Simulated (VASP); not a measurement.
Write the native input for VASP 6.6.1 that does the following.

```
Task                   : single point
Functional             : r2SCAN
Potentials or basis    : VASP PAW PBE potentials, release 64 (Ti_sv, O)
Cutoff                 : 660 eV
k mesh                 : 12 × 12 × 10
Occupations            : gaussian, width 0.03 eV
Spin                   : no spin polarisation
Dipole correction      : no
Further INCAR settings : ALGO = Normal; EDIFF = 1e-06; NBANDS = 16
```

Crystal: TiO.

```xyz
2
Lattice="3.0310 0.0000 0.0000 -1.5155 2.6249 0.0000 0.0000 0.0000 3.2377" Properties=species:S:1:pos:R:3 pbc="T T T"
Ti    1.5155    0.8750    0.0000
O     0.0000    0.0000    1.3939
```

This cell differs from its parent crystal: atom 2 (O) moved by (+0.000, -0.225) A along y and z.

These files were run (other wordings do the same):

POSCAR

```
TiO
1.0
    3.0309987015      0.0000000000      0.0000000000
   -1.5154993507      2.6249218743      0.0000000000
    0.0000000000      0.0000000000      3.2377000000
Ti O
1 1
Direct
    0.6666666667      0.3333333333      0.0000000000
    0.0000000000      0.0000000000      0.4305062236
```

INCAR.step1

```
ALGO = Normal
EDIFF = 1E-5
ENCUT = 660
GGA = PE
GGA_COMPAT = F
ISMEAR = 0
LASPH = T
LCHARG = F
LREAL = F
LWAVE = T
NBANDS = 16
NELM = 120
PREC = Accurate
SIGMA = 0.03
```

INCAR.step2

```
ALGO = Normal
EDIFF = 1E-6
ENCUT = 660
GGA_COMPAT = F
ISIF = 2
ISMEAR = 0
ISTART = 1
LASPH = T
LCHARG = F
LMIXTAU = T
LREAL = F
LWAVE = F
METAGGA = R2SCAN
NBANDS = 16
NELM = 120
PREC = Accurate
SIGMA = 0.03
```

KPOINTS

```
k-points
0
Gamma
  12 12 10
```

Potentials or basis: VASP PAW PBE potentials, release 64 (Ti_sv, O).

Launch:

```bash
$ cat potpaw_PBE.64/Ti_sv/POTCAR potpaw_PBE.64/O/POTCAR > POTCAR
$ cp INCAR.step1 INCAR
$ mpirun -np 1 vasp_std > vasp.out
$ cp INCAR.step2 INCAR
$ mpirun -np 1 vasp_std > vasp.out
```

Results of the run:

```
Pressure               : -35.8 GPa
Largest force          : 0.236 eV/Å
Band gap on the k mesh : 0.09 eV (least direct gap 0.14 eV)
```

Caveat: the cell differs from its parent crystal (atom 2 (O) moved by (+0.000, -0.225) A along y and z); the stress differs along the axes, from -46 to -31 GPa; semilocal functionals underestimate gaps, and a narrow one can read as zero; the PAW data sets were made with another functional, which shifts forces and pressure a little.

It took 9.4 min on 1 thread of Intel Xeon 8259CL (shared host), peak memory 0.24 GiB.
